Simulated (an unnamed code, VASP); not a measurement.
**One calculation of Si, two programs**

```
CELL_PARAMETERS angstrom
0.00000 2.72199 2.72199
2.72199 0.00000 2.72199
2.72199 2.72199 0.00000
ATOMIC_POSITIONS crystal
Si 0.00000 0.00000 0.00000
Si 0.25000 0.25000 0.25000
```

Alike in both runs: task single point; functional r2SCAN; k mesh 8 × 8 × 8; occupations gaussian, width 0.02 eV; no spin polarisation.

|  | VASP | unnamed code |
| --- | --- | --- |
| version | VASP 6.6.1 | unnamed code |
| potentials or method | VASP PAW PBE potentials, release 64 (Si) | scalar-relativistic, plane waves, PAW |
| plane-wave cutoff (eV) | 550 | 500 |
| valence electrons in the cell | 8 | 8 |

```tsv
	VASP	unnamed code	unnamed code less VASP
gap on the k mesh at the Fermi level (eV)	0.83	0.81	-0.014
least direct gap on the mesh (eV)	2.75	2.74	-0.017
pressure (GPa)	-0.2	0.0	+0.22
```

VASP's potentials were made for PBE, not for r2SCAN.

Time and hardware:

|  | VASP | unnamed code |
| --- | --- | --- |
| wall time | not given | 0.85 s |
| run on | 1 core | 4 threads |
| processor | Intel Xeon Platinum 8375C (Ice Lake) | Intel Xeon 6975P-C (Granite Rapids) |
| launch command | `mpirun -np 1 vasp_std > vasp.out` | `dft run input.yaml --threads 4 --pin off --max-ram 10240MiB --backend cpu --events-out ev --progress --plain --runs-dir out` |

Each run was timed once on a shared host, so it is rough. A run may also have computed things that aren't shown. The unnamed code was a development build.
